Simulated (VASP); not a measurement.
# AgCl (Fm-3m) in VASP: notebook

The runs below take AgCl through single point, with PBE-based screened hybrid with 25 % exact exchange.

Everything below comes from runs of VASP 6.6.1. Logs are shortened: lines on timing, memory, paths and dates and some standing lists are left out, and cuts for length are marked.

**1. The cell of the first run**

Symmetry: Fm-3m, No. 225, cubic system. The conventional cell has a = 5.470 Å, b = 5.470 Å, c = 5.470 Å, α = 90.00°, β = 90.00°, γ = 90.00°. Within 3.6 Å of Ag (site symmetry m-3m) lie 6 Cl at 2.73 Å. Cl (site symmetry m-3m) has 6 Ag at 2.73 Å within 3.6 Å.

**2. Single point, PBE-based screened hybrid with 25 % exact exchange**

Contents of POSCAR:

```
AgCl
1.0
    0.0000000000      2.7350000000      2.7350000000
    2.7350000000      0.0000000000      2.7350000000
    2.7350000000      2.7350000000      0.0000000000
Ag Cl
1 1
Direct
    0.0000000000      0.0000000000      0.0000000000
    0.5000000000      0.5000000000      0.5000000000
```

Contents of INCAR.step1:

```
  ALGO = Normal
  EDIFF = 1E-5
  ENCUT = 520
  GGA = PE
  ISIF = 2
  ISMEAR = -1
  LASPH = T
  LREAL = F
  LWAVE = T
  NBANDS = 16
  NELM = 60
  PREC = Accurate
  SIGMA = 0.05
```

Contents of INCAR.step2:

```
  AEXX = 0.25
  ALGO = Normal
  EDIFF = 1E-7
  ENCUT = 520
  GGA = PE
  HFSCREEN = 0.1
  ISIF = 2
  ISMEAR = -1
  ISTART = 1
  LASPH = T
  LCHARG = T
  LELF = T
  LHFCALC = T
  LREAL = F
  LVHAR = T
  LWAVE = F
  NBANDS = 16
  NELM = 60
  PREC = Accurate
  PRECFOCK = Normal
  SIGMA = 0.05
```

Contents of KPOINTS:

```
k-points
0
Gamma
  4 4 4
```

Potentials or basis: VASP PAW PBE potentials, release 64 (Ag, Cl).

The run is started by

```console
$ cat potpaw_PBE.64/Ag/POTCAR potpaw_PBE.64/Cl/POTCAR > POTCAR
$ cp INCAR.step1 INCAR
$ mpirun -np 1 vasp_std > vasp.out
$ cp INCAR.step2 INCAR
$ mpirun -np 1 vasp_std > vasp.out
```

OUTCAR:

```text
AEXX = 0.25
   EDIFF = 1E-7
   ENCUT = 520
   GGA = PE
   HFSCREEN = 0.1
   ISIF = 2
   ISMEAR = -1
   ISTART = 1
   LASPH = T
   LHFCALC = T
   LREAL = F
   NELM = 60
   PREC = Accurate
   PRECFOCK = Normal

 ion  position               nearest neighbor table
   1  0.000  0.000  0.000-   2 2.73   2 2.73   2 2.73   2 2.73   2 2.73   2 2.73
   2  0.500  0.500  0.500-   1 2.73   1 2.73   1 2.73   1 2.73   1 2.73   1 2.73

  LATTYP: Found a face centered cubic cell.
 ALAT       =     5.4700000000

  Lattice vectors:

 A1 = (   0.0000000000,   2.7350000000,   2.7350000000)
 A2 = (   2.7350000000,   0.0000000000,   2.7350000000)
 A3 = (   2.7350000000,   2.7350000000,   0.0000000000)

Analysis of symmetry for initial positions (statically):
=====================================================================
 Subroutine PRICEL returns:
 Original cell was already a primitive cell.

 Routine SETGRP: Setting up the symmetry group for a
 face centered cubic supercell.

 Subroutine GETGRP returns: Found 48 space group operations
 (whereof 48 operations were pure point group operations)
 out of a pool of 48 trial point group operations.

The static configuration has the point symmetry O_h .

Analysis of symmetry for dynamics (positions and initial velocities):
=====================================================================
 Subroutine PRICEL returns:
 Original cell was already a primitive cell.

 Routine SETGRP: Setting up the symmetry group for a
 face centered cubic supercell.

 Subroutine GETGRP returns: Found 48 space group operations
 (whereof 48 operations were pure point group operations)
 out of a pool of 48 trial point group operations.

The dynamic configuration has the point symmetry O_h .

 Subroutine INISYM returns: Found 48 space group operations
 (whereof 48 operations are pure point group operations),
 and found     1 'primitive' translations

----------------------------------------------------------------------------------------

                                     Primitive cell

  volume of cell :      40.9168

  direct lattice vectors                    reciprocal lattice vectors
     0.000000000  2.735000000  2.735000000    -0.182815356  0.182815356  0.182815356
     2.735000000  0.000000000  2.735000000     0.182815356 -0.182815356  0.182815356
     2.735000000  2.735000000  0.000000000     0.182815356  0.182815356 -0.182815356

  length of vectors
     3.867874093  3.867874093  3.867874093     0.316645486  0.316645486  0.316645486

  position of ions in fractional coordinates (direct lattice)
     0.000000000  0.000000000  0.000000000
     0.500000000  0.500000000  0.500000000

  ion indices of the primitive-cell ions
   primitive index   ion index
                 1           1
                 2           2

----------------------------------------------------------------------------------------

 KPOINTS: k-points

Automatic generation of k-mesh.
 Grid dimensions read from file:
 generate k-points for:    4    4    4

 Generating k-lattice:

  Cartesian coordinates                     Fractional coordinates (reciprocal lattice)
    -0.045703839  0.045703839  0.045703839     0.250000000  0.000000000  0.000000000
     0.045703839 -0.045703839  0.045703839     0.000000000  0.250000000  0.000000000
     0.045703839  0.045703839 -0.045703839     0.000000000  0.000000000  0.250000000

  Length of vectors
     0.079161371  0.079161371  0.079161371

  Shift w.r.t. Gamma in fractional coordinates (k-lattice)
     0.000000000  0.000000000  0.000000000

 Subroutine IBZKPT returns following result:
 ===========================================

 Found      8 irreducible k-points:

 Following reciprocal coordinates:
            Coordinates               Weight
  0.000000  0.000000  0.000000      1.000000
  0.250000  0.000000  0.000000      8.000000
  0.500000  0.000000  0.000000      4.000000
  0.250000  0.250000  0.000000      6.000000
  0.500000  0.250000  0.000000     24.000000
 -0.250000  0.250000  0.000000     12.000000
  0.500000  0.500000  0.000000      3.000000
 -0.250000  0.500000  0.250000      6.000000
   k-points           NKPTS =      8   k-points in BZ     NKDIM =     64   number of bands    NBANDS=     16
   number of dos      NEDOS =    301   number of ions     NIONS =      2
   total plane-waves  NPLWV =  27000
   dimension x,y,z NGX =    30 NGY =   30 NGZ =   30
   dimension x,y,z NGXF=    60 NGYF=   60 NGZF=   60
   ions per type =               1   1
   NGX,Y,Z   is equivalent  to a cutoff of  12.89, 12.89, 12.89 a.u.
   NGXF,Y,Z  is equivalent  to a cutoff of  25.79, 25.79, 25.79 a.u.
 SYSTEM =  unknown system
   PREC   = accura    normal or accurate (medium, high low for compatibility)
   ISTART =      1    job   : 0-new  1-cont  2-samecut
   ICHARG =      0    charge: 1-file 2-atom 10-const
   ISPIN  =      1    spin polarized calculation?
   LNONCOLLINEAR =      F non collinear calculations
   LSORBIT =      F    spin-orbit coupling
   LASPH  =      T    aspherical Exc in radial PAW
   ENCUT  =  520.0 eV  38.22 Ry    6.18 a.u.   7.19  7.19  7.19*2*pi/ulx,y,z
   NELM   =     60;   NELMIN=  2; NELMDL=  0     # of ELM steps
   EDIFF  = 0.1E-06   stopping-criterion for ELM
   LREAL  =      F    real-space projection
   EDIFFG = 0.1E-05   stopping-criterion for IOM
   NSW    =      0    number of steps for IOM
   IBRION =     -1    ionic relax: 0-MD 1-quasi-New 2-CG
   NFREE  =      0    steps in history (QN), initial steepest desc. (CG)
   ISIF   =      2    stress and relaxation
   ISYM   =      3    0-nonsym 1-usesym 2-fastsym
   POTIM  = 0.5000    time-step for ionic-motion
   TEBEG  =    0.0;   TEEND  =   0.0 temperature during run
   PSTRESS=    0.0 pullay stress
   NELECT =      18.0000    total number of electrons
   NUPDOWN=      -1.0000    fix difference up-down
   EMIN   =  10.00;   EMAX   =-10.00  energy-range for DOS
   EFERMI =   0.00;   METHOD = LEGACY
   ISMEAR =    -1;   SIGMA  =   0.05  broadening in eV -4-tet -1-fermi 0-gaus
   EFERMI_NEDOS =   21; number of points for ismear=-14 and -15
   IALGO  =     38    algorithm
   IMIX   =      1    mixing-type and parameters
     AMIX     =   0.40;   BMIX     =  1.00
     AMIX_MAG =   1.60;   BMIX_MAG =  1.00
  volume/ion in A,a.u.               =      20.46       138.06
  Fermi-wavevector in a.u.,A,eV,Ry     =   1.245083  2.352866 21.092186  1.550232
  Thomas-Fermi vector in A             =   2.379321
   LORBIT       =      0    0 simple, 1 ext, 2 COOP (PROOUT), +10 PAW based schemes
   GGA     = PE    functional components
   LHFCALC =     T    Hartree Fock is set to
   PRECFOCK=normal    Normal, Fast or Accurate (Low or Medium for compatibility)
   ENCUT4O =  -1.0   cutoff for four orbital integrals eV
   NKREDX  =     1    reduce k-point grid by
   NKREDY  =     1    reduce k-point grid by
   NKREDZ  =     1    reduce k-point grid by
   AEXX    =    0.2500 exact exchange contribution
   HFSCREEN=    0.1000 screening length (either q_TF or 0.3 A-1)
   HFSCREENC=   0.1000 screening length for correlation (either q_TF or 0.3 A-1)
   ENCUTFOCK=  -1.0 apply spherical cutoff to Coloumb kernel
   IVDW    =     0    specifies the selected vdW correction
   LEPSILON=     F    determine dielectric tensor
   LRPA    =     F    only Hartree local field effects (RPA)
 non-spin polarized calculation
  energy-cutoff  :      520.00
  volume of cell :       40.92
 maximum number of plane-waves:      1124
 NGX is ok and might be reduce to    30

 number of electron      18.0000002 magnetization

 Free energy of the ion-electron system (eV)
  ---------------------------------------------------
  ext. energy  EPLUGINS =         0.00000000
  ---------------------------------------------------
  free energy    TOTEN  =        -6.89491453 eV

  energy without entropy =       -6.89491453  energy(sigma->0) =       -6.89491453

 E-fermi :   4.2466     XC(G=0):  -8.1922

 val. band max:        3.1404080811   @ k =   0.5000   0.0000   0.0000
 cond. band min:       5.8834140545   @ k =   0.0000   0.0000   0.0000
 fundamental gap:      2.7430059734
 Fermi energy:         4.2466090256

 k-point     1 :       0.0000    0.0000    0.0000
  band No.  band energies     occupation
      1     -13.4741      2.00000
      2       0.0972      2.00000
      3       0.0972      2.00000
      4       0.0972      2.00000
      5       0.0972      2.00000
      6       0.0972      2.00000
[... 8 lines left out ...]
     15      19.1237      0.00000
     16      19.1237      0.00000

 k-point     2 :       0.2500    0.0000    0.0000
  band No.  band energies     occupation
      1     -13.2185      2.00000
      2      -1.4584      2.00000
      3      -1.1284      2.00000
      4      -1.1284      2.00000
      5       0.2962      2.00000
      6       0.2962      2.00000
[... 8 lines left out ...]
     15      17.5585      0.00000
     16      18.0206      0.00000

 k-point     3 :       0.5000    0.0000    0.0000
  band No.  band energies     occupation
      1     -12.9370      2.00000
      2      -2.6649      2.00000
      3      -1.6848      2.00000
      4      -1.6848      2.00000
      5       0.5057      2.00000
      6       0.5057      2.00000
[... 8 lines left out ...]
     15      19.0859      0.00000
     16      19.0859      0.00000

 k-point     4 :       0.2500    0.2500    0.0000
  band No.  band energies     occupation
      1     -13.1697      2.00000
      2      -1.8930      2.00000
      3      -0.3180      2.00000
      4      -0.3180      2.00000
      5      -0.0824      2.00000
      6       0.2001      2.00000
[... 8 lines left out ...]
     15      19.8913      0.00000
     16      21.9668      0.00000

 k-point     5 :       0.5000    0.2500    0.0000
  band No.  band energies     occupation
      1     -12.9325      2.00000
      2      -2.0012      2.00000
      3      -1.4409      2.00000
      4      -1.2400      2.00000
      5       0.2715      2.00000
      6       0.5585      2.00000
[... 8 lines left out ...]
     15      19.7246      0.00000
     16      20.8240      0.00000

 k-point     6 :      -0.2500    0.2500    0.0000
  band No.  band energies     occupation
      1     -12.9841      2.00000
      2      -2.1922      2.00000
      3      -1.5978      2.00000
      4      -1.0831      2.00000
      5       0.3949      2.00000
      6       0.4870      2.00000
[... 8 lines left out ...]
     15      19.7064      0.00000
     16      21.5712      0.00000

 k-point     7 :       0.5000    0.5000    0.0000
  band No.  band energies     occupation
      1     -12.9260      2.00000
      2      -1.6070      2.00000
      3      -0.2589      2.00000
      4      -0.1498      2.00000
      5      -0.1498      2.00000
      6       0.3048      2.00000
[... 8 lines left out ...]
     15      20.6202      0.00000
     16      20.6202      0.00000

 k-point     8 :      -0.2500    0.5000    0.2500
  band No.  band energies     occupation
      1     -12.8819      2.00000
      2      -1.6256      2.00000
      3      -1.3023      2.00000
      4      -1.3023      2.00000
      5       0.6282      2.00000
      6       0.6401      2.00000
[... 8 lines left out ...]
     15      19.0677      0.00000
     16      20.5775      0.00000

------------------------ aborting loop because EDIFF is reached ----------------------------------------

  FORCE on cell =-STRESS in cart. coord.  units (eV):
  Direction    XX          YY          ZZ          XY          YZ          ZX
  --------------------------------------------------------------------------------------
  -------------------------------------------------------------------------------------
  Total        0.8716047      0.8716047      0.8716047      0.0000000      0.0000000      0.0000000
  in kB       34.1293606     34.1293606     34.1293606      0.0000000      0.0000000      0.0000000
  external PRESSURE =      34.1293606 kB  Pullay stress =       0.0000000 kB

 VOLUME and BASIS-vectors are now :
 -----------------------------------------------------------------------------
  energy-cutoff  :      520.00
  volume of cell :       40.92
      direct lattice vectors                 reciprocal lattice vectors
     0.000000000  2.735000000  2.735000000    -0.182815356  0.182815356  0.182815356
     2.735000000  0.000000000  2.735000000     0.182815356 -0.182815356  0.182815356
     2.735000000  2.735000000  0.000000000     0.182815356  0.182815356 -0.182815356

 POSITION                                       TOTAL-FORCE (eV/Angst)
 -----------------------------------------------------------------------------------
      0.00000      0.00000      0.00000        -0.000000     -0.000000     -0.000000
      2.73500      2.73500      2.73500         0.000000      0.000000      0.000000
 -----------------------------------------------------------------------------------
    total drift:                               -0.000001     -0.000001     -0.000001

  FREE ENERGIE OF THE ION-ELECTRON SYSTEM (eV)
  ---------------------------------------------------
  free  energy   TOTEN  =        -6.8949145290 eV

  energy  without entropy=       -6.8949145289  energy(sigma->0) =       -6.89491453
```

Run time: 6.2 min. Hardware: 1 thread of Intel Xeon Platinum 8259CL at 2.50GHz (Skylake/Cascade Lake), shared host; peak memory 0.27 GiB.

Results:

```
Free energy            : -6.8949 eV
Pressure               : 3.4 GPa
Band gap on the k mesh : 2.74 eV (least direct gap 5.18 eV)
```

Caveat: the k points lie up to 0.50 Å⁻¹ apart; the PAW data sets were made with another functional, which shifts forces and pressure a little.

**3. Single point, PBE-based screened hybrid with 25 % exact exchange**

POSCAR is that of step 2.

Contents of INCAR.step1:

```
SYSTEM = AgCl
PREC = Accurate
ENCUT = 520
EDIFF = 1E-5
ISMEAR = -1
SIGMA = 0.05
LREAL = .FALSE.
LASPH = .TRUE.
NELM = 80
ALGO = Normal
ISIF = 2
LWAVE = .TRUE.
LCHARG = .FALSE.
GGA = PE
NBANDS = 16
```

Contents of INCAR.step2:

```
SYSTEM = AgCl
PREC = Accurate
ENCUT = 520
EDIFF = 1E-6
ISMEAR = -1
SIGMA = 0.05
LREAL = .FALSE.
LASPH = .TRUE.
NELM = 80
ALGO = Normal
ISIF = 2
LWAVE = .FALSE.
LCHARG = .FALSE.
GGA = PE
LHFCALC = .TRUE.
AEXX = 0.25
HFSCREEN = 0.15
PRECFOCK = Normal
ISTART = 1
NBANDS = 16
```

Contents of KPOINTS:

```
Automatic mesh
0
G
  4 4 4
  0 0 0
```

Potentials or basis: VASP PAW PBE potentials, release 64 (Ag, Cl).

The run is started by

```console
$ cat potpaw_PBE.64/Ag/POTCAR potpaw_PBE.64/Cl/POTCAR > POTCAR
$ cp INCAR.step1 INCAR
$ mpirun -np 1 vasp_std > vasp.out
$ cp INCAR.step2 INCAR
$ mpirun -np 1 vasp_std > vasp.out
```

Run time: 5.6 min. Hardware: 1 thread of Intel Xeon Platinum 8259CL at 2.50GHz (Skylake/Cascade Lake), shared host; peak memory 0.27 GiB.

The run converged. Its results:

- Free energy: -6.7477 eV
- Pressure: 3.5 GPa
- Band gap on the k mesh: 2.56 eV (least direct gap 4.99 eV)

Levels at points of the mesh, in eV from the valence-band top:
```csv
k point,band 6,band 7,band 8,band 9,band 10,band 11,band 12,band 13
"(0.00, 0.00, 0.00)",-3.04,-2.43,-2.43,-2.43,2.56,12.62,12.62,12.62
"(0.50, 0.00, 0.00)",-2.63,-2.17,0.00,0.00,5.68,8.91,9.38,9.38
"(0.50, 0.50, 0.00)",-2.83,-2.50,-2.50,-2.40,4.11,9.52,10.67,13.84
```

Caveat: the k points lie up to 0.50 Å⁻¹ apart; the PAW data sets were made with another functional, which shifts forces and pressure a little. A k mesh can miss the band edges.

**4. Single point, PBE-based screened hybrid with 25 % exact exchange**

POSCAR is that of step 3.

Contents of INCAR.step1:

```
ALGO = Normal ; EDIFF = 1E-5
ENCUT = 520 ; GGA = PE
ISIF = 2 ; ISMEAR = -1
LASPH = T ; LCHARG = F
LREAL = F ; LWAVE = T
NBANDS = 16 ; NELM = 80
PREC = Accurate ; SIGMA = 0.05
```

Contents of INCAR.step2:

```
AEXX = 0.25 ; ALGO = Normal
EDIFF = 1E-7 ; ENCUT = 520
GGA = PE ; HFSCREEN = 0.2
ISIF = 2 ; ISMEAR = -1
ISTART = 1 ; LASPH = T
LCHARG = F ; LHFCALC = T
LREAL = F ; LWAVE = F
NBANDS = 16 ; NELM = 80
PREC = Accurate ; PRECFOCK = Normal
SIGMA = 0.05
```

Contents of KPOINTS:

```
k-points
0
Gamma
  4 4 4
```

The run is started by

```console
$ cat potpaw_PBE.64/Ag/POTCAR potpaw_PBE.64/Cl/POTCAR > POTCAR
$ cp INCAR.step1 INCAR
$ mpirun -np 1 vasp_std > vasp.out
$ cp INCAR.step2 INCAR
$ mpirun -np 1 vasp_std > vasp.out
```

Run time: 5.7 min. Hardware: 1 thread of Intel Xeon Platinum 8259CL at 2.50GHz (Skylake/Cascade Lake), shared host; peak memory 0.27 GiB.

It converged, with:

| Quantity | Value |
| --- | --- |
| Free energy | -6.6215 eV |
| Pressure | 3.6 GPa |
| Band gap on the k mesh | 2.41 eV (least direct gap 4.83 eV) |

Levels at points of the mesh, in eV from the valence-band top:
| k point | band 6 | band 7 | band 8 | band 9 | band 10 | band 11 | band 12 | band 13 |
| --- | --- | --- | --- | --- | --- | --- | --- | --- |
| (0.00, 0.00, 0.00) | -3.03 | -2.43 | -2.43 | -2.43 | 2.41 | 12.45 | 12.45 | 12.45 |
| (0.50, 0.00, 0.00) | -2.62 | -2.17 | 0.00 | 0.00 | 5.53 | 8.73 | 9.21 | 9.21 |
| (0.50, 0.50, 0.00) | -2.82 | -2.49 | -2.49 | -2.39 | 3.95 | 9.36 | 10.50 | 13.67 |

Caveat: the k points lie up to 0.50 Å⁻¹ apart; the PAW data sets were made with another functional, which shifts forces and pressure a little. A k mesh can miss the band edges.

**5. Single point, PBE-based screened hybrid with 25 % exact exchange**

POSCAR is that of step 4.

Contents of INCAR.step1:

```
PREC = Accurate ; ENCUT = 520
EDIFF = 1E-5 ; ISMEAR = -1
SIGMA = 0.05 ; LREAL = F
LASPH = T ; NELM = 80
ALGO = Normal ; ISIF = 2
LWAVE = T ; LCHARG = F
NBANDS = 16 ; GGA = PE
```

Contents of INCAR.step2:

```
PREC = Accurate ; ENCUT = 520
EDIFF = 1E-7 ; ISMEAR = -1
SIGMA = 0.05 ; LREAL = F
LASPH = T ; NELM = 80
ALGO = Normal ; ISIF = 2
LWAVE = F ; LCHARG = F
GGA = PE ; LHFCALC = T
AEXX = 0.25 ; HFSCREEN = 0.3
PRECFOCK = Normal ; NBANDS = 16
ISTART = 1
```

Contents of KPOINTS:

```
Automatic mesh
0
Gamma
  4 4 4
```

The run is started by

```console
$ cat potpaw_PBE.64/Ag/POTCAR potpaw_PBE.64/Cl/POTCAR > POTCAR
$ cp INCAR.step1 INCAR
$ mpirun -np 1 vasp_std > vasp.out
$ cp INCAR.step2 INCAR
$ mpirun -np 1 vasp_std > vasp.out
```

Run time: 5.5 min. Hardware: 1 thread of Intel Xeon Platinum 8259CL at 2.50GHz (Skylake/Cascade Lake), shared host; peak memory 0.27 GiB.

Results (log left out):

```yaml
Free_energy: -6.3998 eV
Pressure: 3.7 GPa
Band_gap_on_the_k_mesh: 2.16 eV (least direct gap 4.57 eV)
```

Levels at points of the mesh, in eV from the valence-band top:
| k point | band 5 | band 6 | band 7 | band 8 | band 9 | band 10 | band 11 | band 12 | band 13 | band 14 |
| --- | --- | --- | --- | --- | --- | --- | --- | --- | --- | --- |
| (0.00, 0.00, 0.00) | -2.99 | -2.99 | -2.41 | -2.41 | -2.41 | 2.16 | 12.17 | 12.17 | 12.17 | 13.52 |
| (0.50, 0.00, 0.00) | -2.59 | -2.59 | -2.14 | 0.00 | 0.00 | 5.28 | 8.41 | 8.94 | 8.94 | 15.15 |
| (0.50, 0.50, 0.00) | -3.25 | -2.78 | -2.46 | -2.46 | -2.35 | 3.67 | 9.09 | 10.21 | 13.36 | 13.36 |

Caveat: the k points lie up to 0.50 Å⁻¹ apart; the PAW data sets were made with another functional, which shifts forces and pressure a little. A k mesh can miss the band edges.

**6. Overview**

```tsv
screening parameter	gap on the mesh (eV)	pressure (GPa)
0.1 1/Å	2.74	3.4
0.15 1/Å	2.56	3.5
0.2 1/Å	2.41	3.6
0.3 1/Å	2.16	3.7
```

Alike in all rows: task single point; level PBE-based screened hybrid with 25 % exact exchange; potentials or basis VASP PAW PBE potentials, release 64 (Ag, Cl); no spin polarisation; cell as given; k mesh 4 × 4 × 4; cutoff (eV) 520; smearing fermi-dirac 0.05 eV.

Caveats: all runs use coarse meshes; the PAW data sets were made with another functional, which shifts forces and pressure a little.

Absolute energies hang on the potentials; compare differences alone.
